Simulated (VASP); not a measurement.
# SiGe (R-3m) in VASP: single point with r2SCAN

Aim: the single point of SiGe with r2SCAN.

All numbers are computed with VASP 6.6.1; they aren't measurements. Logs are shortened: lines on timing, memory, paths and dates and some standing lists are left out, and cuts for length are marked.

**1. The cell of the first run**

It takes space group R-3m (No. 166, trigonal). The conventional cell has a = 3.921 Å, b = 3.921 Å, c = 19.207 Å, α = 90.00°, β = 90.00°, γ = 120.00°. Within 3.2 Å of Ge (site symmetry 3m) lie 1 Si at 2.40 Å and 3 Ge at 2.40 Å. Within 3.2 Å of Si (site symmetry 3m) lie 1 Ge at 2.40 Å and 3 Si at 2.40 Å.

**2. Single point, r2SCAN**

POSCAR

```
SiGe
1.0
    0.0000000000      2.7722500000      2.7722500000
    2.7722500000      0.0000000000      2.7722500000
    5.5445000000      5.5445000000      0.0000000000
Ge Si
2 2
Direct
    0.0000000000      0.0000000000      0.0000000000
    0.2500000000      0.2500000000      0.1250000000
    0.0000000000      0.0000000000      0.5000000000
    0.2500000000      0.2500000000      0.6250000000
```

INCAR.step1

```
  PREC = Accurate
  ENCUT = 550
  ISMEAR = 0
  SIGMA = 0.1
  LREAL = False
  LASPH = True
  NELM = 120
  NBANDS = 26
  GGA = PE
  ALGO = Normal
  EDIFF = 1E-5
  LWAVE = True
  LCHARG = False
  GGA_COMPAT = False
```

INCAR.step2

```
  PREC = Accurate
  ENCUT = 550
  EDIFF = 1E-6
  ISMEAR = 0
  SIGMA = 0.1
  LREAL = False
  LASPH = True
  NELM = 120
  ALGO = Normal
  ISIF = 2
  LWAVE = False
  LCHARG = False
  METAGGA = R2SCAN
  LMIXTAU = True
  NBANDS = 26
  ISTART = 1
  GGA_COMPAT = False
```

KPOINTS

```
Automatic mesh
0
Gamma
  6 6 6
```

Potentials or basis: VASP PAW PBE potentials, release 64 (Ge_d, Si).

Started as:

```
$ cat potpaw_PBE.64/Ge_d/POTCAR potpaw_PBE.64/Si/POTCAR > POTCAR
$ cp INCAR.step1 INCAR
$ mpirun -np 1 vasp_std > vasp.out
$ cp INCAR.step2 INCAR
$ mpirun -np 1 vasp_std > vasp.out
```

OUTCAR:

```text
PREC = Accurate
   ENCUT = 550
   EDIFF = 1E-6
   ISMEAR = 0
   LREAL = False
   LASPH = True
   NELM = 120
   ISIF = 2
   METAGGA = R2SCAN
   ISTART = 1

 ion  position               nearest neighbor table
   1  0.000  0.000  0.000-   2 2.40   4 2.40   2 2.40   2 2.40
   2  0.250  0.250  0.125-   1 2.40   1 2.40   1 2.40   3 2.40
   3  0.000  0.000  0.500-   2 2.40   4 2.40   4 2.40   4 2.40
   4  0.250  0.250  0.625-   3 2.40   3 2.40   1 2.40   3 2.40

  LATTYP: Found a trigonal (rhomboedric) cell.
 ALAT       =     6.7905979394
 COS(alpha) =     0.8333333333

  Lattice vectors:

 A1 = (   5.5445000000,   2.7722500000,  -2.7722500000)
 A2 = (   2.7722500000,   2.7722500000,  -5.5445000000)
 A3 = (   2.7722500000,   5.5445000000,  -2.7722500000)

Analysis of symmetry for initial positions (statically):
=====================================================================
 Subroutine PRICEL returns:
 Original cell was already a primitive cell.

 Routine SETGRP: Setting up the symmetry group for a
 trigonal (rhombohedral) supercell.

 Subroutine GETGRP returns: Found 12 space group operations
 (whereof  6 operations were pure point group operations)
 out of a pool of 12 trial point group operations.

The static configuration has the point symmetry C_3v.
 The point group associated with its full space group is D_3d.

Analysis of symmetry for dynamics (positions and initial velocities):
=====================================================================
 Subroutine PRICEL returns:
 Original cell was already a primitive cell.

 Routine SETGRP: Setting up the symmetry group for a
 trigonal (rhombohedral) supercell.

 Subroutine GETGRP returns: Found 12 space group operations
 (whereof  6 operations were pure point group operations)
 out of a pool of 12 trial point group operations.

The dynamic configuration has the point symmetry C_3v.
 The point group associated with its full space group is D_3d.

 Subroutine INISYM returns: Found 12 space group operations
 (whereof  6 operations are pure point group operations),
 and found     1 'primitive' translations

----------------------------------------------------------------------------------------

                                     Primitive cell

  volume of cell :      85.2231

  direct lattice vectors                    reciprocal lattice vectors
     0.000000000  2.772250000  2.772250000    -0.180358914  0.180358914  0.180358914
     2.772250000  0.000000000  2.772250000     0.180358914 -0.180358914  0.180358914
     5.544500000  5.544500000  0.000000000     0.090179457  0.090179457 -0.090179457

  length of vectors
     3.920553548  3.920553548  7.841107097     0.312390803  0.312390803  0.156195402

  position of ions in fractional coordinates (direct lattice)
     0.000000000  0.000000000  0.000000000
     0.250000000  0.250000000  0.125000000
     0.000000000  0.000000000  0.500000000
     0.250000000  0.250000000  0.625000000

  ion indices of the primitive-cell ions
   primitive index   ion index
                 1           1
                 2           2
                 3           3
                 4           4

----------------------------------------------------------------------------------------

 KPOINTS: Automatic mesh

Automatic generation of k-mesh.
 Grid dimensions read from file:
 generate k-points for:    6    6    6

 Generating k-lattice:

  Cartesian coordinates                     Fractional coordinates (reciprocal lattice)
    -0.030059819  0.030059819  0.030059819     0.166666667  0.000000000  0.000000000
     0.030059819 -0.030059819  0.030059819     0.000000000  0.166666667  0.000000000
     0.015029910  0.015029910 -0.015029910     0.000000000  0.000000000  0.166666667

  Length of vectors
     0.052065134  0.052065134  0.026032567

  Shift w.r.t. Gamma in fractional coordinates (k-lattice)
     0.000000000  0.000000000  0.000000000

 Subroutine IBZKPT returns following result:
 ===========================================

 Found     32 irreducible k-points:

 Following reciprocal coordinates:
            Coordinates               Weight
  0.000000  0.000000  0.000000      1.000000
  0.166667  0.000000  0.000000      6.000000
  0.333333  0.000000  0.000000      6.000000
  0.500000  0.000000  0.000000      3.000000
  0.166667  0.166667  0.000000      6.000000
  0.333333  0.166667  0.000000     12.000000
[... 16 lines left out ...]
 -0.166667  0.333333  0.166667     12.000000
 -0.166667 -0.333333  0.166667      6.000000
 [... further k-points ...]
   k-points           NKPTS =     32   k-points in BZ     NKDIM =     32   number of bands    NBANDS=     26
   number of dos      NEDOS =    301   number of ions     NIONS =      4
   total plane-waves  NPLWV =  54000
   dimension x,y,z NGX =    30 NGY =   30 NGZ =   60
   dimension x,y,z NGXF=    60 NGYF=   60 NGZF=  120
   ions per type =               2   2
   NGX,Y,Z   is equivalent  to a cutoff of  12.72, 12.72, 12.72 a.u.
   NGXF,Y,Z  is equivalent  to a cutoff of  25.44, 25.44, 25.44 a.u.
 SYSTEM =  unknown system
   PREC   = accura    normal or accurate (medium, high low for compatibility)
   ISTART =      1    job   : 0-new  1-cont  2-samecut
   ICHARG =      0    charge: 1-file 2-atom 10-const
   ISPIN  =      1    spin polarized calculation?
   LNONCOLLINEAR =      F non collinear calculations
   LSORBIT =      F    spin-orbit coupling
   LASPH  =      T    aspherical Exc in radial PAW
   ENCUT  =  550.0 eV  40.42 Ry    6.36 a.u.   7.50  7.50 14.99*2*pi/ulx,y,z
   NELM   =    120;   NELMIN=  2; NELMDL=  0     # of ELM steps
   EDIFF  = 0.1E-05   stopping-criterion for ELM
   LREAL  =      F    real-space projection
   EDIFFG = 0.1E-04   stopping-criterion for IOM
   NSW    =      0    number of steps for IOM
   IBRION =     -1    ionic relax: 0-MD 1-quasi-New 2-CG
   NFREE  =      0    steps in history (QN), initial steepest desc. (CG)
   ISIF   =      2    stress and relaxation
   ISYM   =      2    0-nonsym 1-usesym 2-fastsym
   POTIM  = 0.5000    time-step for ionic-motion
   TEBEG  =    0.0;   TEEND  =   0.0 temperature during run
   PSTRESS=    0.0 pullay stress
   NELECT =      36.0000    total number of electrons
   NUPDOWN=      -1.0000    fix difference up-down
   EMIN   =  10.00;   EMAX   =-10.00  energy-range for DOS
   EFERMI =   0.00;   METHOD = LEGACY
   ISMEAR =     0;   SIGMA  =   0.10  broadening in eV -4-tet -1-fermi 0-gaus
   EFERMI_NEDOS =   21; number of points for ismear=-14 and -15
   IALGO  =     38    algorithm
   IMIX   =      4    mixing-type and parameters
     AMIX     =   0.40;   BMIX     =  1.00
     AMIX_MAG =   1.60;   BMIX_MAG =  1.00
  volume/ion in A,a.u.               =      21.31       143.78
  Fermi-wavevector in a.u.,A,eV,Ry     =   1.228353  2.321251 20.529173  1.508852
  Thomas-Fermi vector in A             =   2.363282
   LORBIT       =      0    0 simple, 1 ext, 2 COOP (PROOUT), +10 PAW based schemes
   METAGGA = R2SCAN    functional components
   LHFCALC =     F    Hartree Fock is set to
   AEXX    =    0.0000 exact exchange contribution
   IVDW    =     0    specifies the selected vdW correction
   LEPSILON=     F    determine dielectric tensor
   LRPA    =     F    only Hartree local field effects (RPA)
 non-spin polarized calculation
 Gauss-broadening in eV      SIGMA  =   0.10
  energy-cutoff  :      550.00
  volume of cell :       85.22
 maximum number of plane-waves:      2532
 NGX is ok and might be reduce to    30

 number of electron      35.9999993 magnetization

 Free energy of the ion-electron system (eV)
  ---------------------------------------------------
  ext. energy  EPLUGINS =         0.00000000
  ---------------------------------------------------
  free energy    TOTEN  =       -45.18328177 eV

  energy without entropy =      -45.18328177  energy(sigma->0) =      -45.18328177

 E-fermi :   5.7054     XC(G=0): -10.3738

 val. band max:        5.2866201378   @ k =   0.0000   0.0000   0.0000
 cond. band min:       6.1425162201   @ k =   0.3333   0.3333   0.0000
 fundamental gap:      0.8558960824
 Fermi energy:         5.7053793507

 k-point     1 :       0.0000    0.0000    0.0000
  band No.  band energies     occupation
      1     -20.0342      2.00000
      2     -20.0342      2.00000
      3     -19.9466      2.00000
      4     -19.9466      2.00000
      5     -19.8777      2.00000
      6     -19.8551      2.00000
[... 18 lines left out ...]
     25       9.1019      0.00000
     26      13.0480      0.00000

 k-point     2 :       0.1667    0.0000    0.0000
  band No.  band energies     occupation
      1     -20.0432      2.00000
      2     -20.0371      2.00000
      3     -19.9379      2.00000
      4     -19.9259      2.00000
      5     -19.8861      2.00000
      6     -19.8446      2.00000
[... 18 lines left out ...]
     25      10.3534      0.00000
     26      12.0445      0.00000

 k-point     3 :       0.3333    0.0000    0.0000
  band No.  band energies     occupation
      1     -20.0531      2.00000
      2     -20.0289      2.00000
      3     -19.9423      2.00000
      4     -19.9113      2.00000
      5     -19.8905      2.00000
      6     -19.8053      2.00000
[... 18 lines left out ...]
     25      12.9847      0.00000
     26      13.3601      0.00000

 k-point     4 :       0.5000    0.0000    0.0000
  band No.  band energies     occupation
      1     -20.0559      2.00000
      2     -20.0122      2.00000
      3     -19.9639      2.00000
      4     -19.9213      2.00000
      5     -19.8731      2.00000
      6     -19.7947      2.00000
[... 18 lines left out ...]
     25      15.6961      0.00000
     26      15.7224      0.00000
[... 496 lines left out ...]
      1     -20.0819      2.00000
      2     -19.9784      2.00000
      3     -19.9784      2.00000
      4     -19.8535      2.00000
      5     -19.8488      2.00000
      6     -19.8488      2.00000
[... 18 lines left out ...]
     25      11.9993      0.00000
     26      12.5596      0.00000

 k-point    23 :      -0.1667    0.3333    0.1667
  band No.  band energies     occupation
      1     -20.0707      2.00000
      2     -20.0031      2.00000
      3     -19.9594      2.00000
      4     -19.8986      2.00000
      5     -19.8699      2.00000
      6     -19.8151      2.00000
[... 18 lines left out ...]
     25      11.5393      0.00000
     26      12.1296      0.00000

 k-point    24 :      -0.1667   -0.3333    0.1667
  band No.  band energies     occupation
      1     -20.0587      2.00000
      2     -20.0264      2.00000
      3     -19.9355      2.00000
      4     -19.9105      2.00000
      5     -19.8843      2.00000
      6     -19.8316      2.00000
[... 18 lines left out ...]
     25      11.4332      0.00000
     26      12.0823      0.00000

 [... further k-points ...]

------------------------ aborting loop because EDIFF is reached ----------------------------------------

  FORCE on cell =-STRESS in cart. coord.  units (eV):
  Direction    XX          YY          ZZ          XY          YZ          ZX
  --------------------------------------------------------------------------------------
  -------------------------------------------------------------------------------------
  Total        0.1998532      0.1998532      0.1998532     -0.0773152      0.0773152      0.0773152
  in kB        3.7572009      3.7572009      3.7572009     -1.4535103      1.4535103      1.4535103
  external PRESSURE =       3.7572009 kB  Pullay stress =       0.0000000 kB

 VOLUME and BASIS-vectors are now :
 -----------------------------------------------------------------------------
  energy-cutoff  :      550.00
  volume of cell :       85.22
      direct lattice vectors                 reciprocal lattice vectors
     0.000000000  2.772250000  2.772250000    -0.180358914  0.180358914  0.180358914
     2.772250000  0.000000000  2.772250000     0.180358914 -0.180358914  0.180358914
     5.544500000  5.544500000  0.000000000     0.090179457  0.090179457 -0.090179457

 POSITION                                       TOTAL-FORCE (eV/Angst)
 -----------------------------------------------------------------------------------
      0.00000      0.00000      0.00000        -0.247928     -0.247928      0.247928
      1.38613      1.38613      1.38613         0.247928      0.247928     -0.247928
      2.77225      2.77225      0.00000         0.228740      0.228740     -0.228740
      4.15838      4.15838      1.38613        -0.228740     -0.228740      0.228740
 -----------------------------------------------------------------------------------
    total drift:                               -0.000000     -0.000000      0.000000

  FREE ENERGIE OF THE ION-ELECTRON SYSTEM (eV)
  ---------------------------------------------------
  free  energy   TOTEN  =       -45.1832817732 eV

  energy  without entropy=      -45.1832817732  energy(sigma->0) =      -45.18328177
```

It took 5.1 min on 1 thread of Intel Xeon (Emerald Rapids), shared host; peak memory 0.27 GiB.

Results:

```yaml
Free_energy: -45.1833 eV
Pressure: 0.4 GPa
Largest_force: 0.429 eV/Å
Band_gap_on_the_k_mesh: 0.86 eV (least direct gap 0.87 eV)
```

Forces on the atoms (eV/Å):
```
Ge  -0.248 -0.248  0.248
Ge   0.248  0.248 -0.248
Si   0.229  0.229 -0.229
Si  -0.229 -0.229  0.229
```

Stress tensor (GPa, compression positive):
```
 0.38 -0.15  0.15
-0.15  0.38  0.15
 0.15  0.15  0.38
```

Levels at points of the mesh, in eV from the valence-band top:
```
           k point  band 14  band 15  band 16  band 17  band 18  band 19  band 20  band 21  band 22  band 23
(0.00, 0.00, 0.00)    -1.44    -1.44    -0.02     0.00     0.00     0.87     2.35     2.64     2.64     2.76
(0.50, 0.00, 0.00)    -7.48    -3.17    -3.16    -1.42    -1.42     0.87     0.93     1.18     3.76     3.83
(0.00, 0.00, 0.50)    -4.19    -1.05    -1.05    -0.75    -0.75     1.47     1.82     3.46     3.46     4.13
(0.50, 0.00, 0.50)    -6.90    -3.89    -3.74    -2.48    -2.45     1.48     1.94     4.52     5.04     5.78
```

Caveat: the PAW data sets were made with another functional, which shifts forces and pressure a little. A k mesh can miss the band edges.
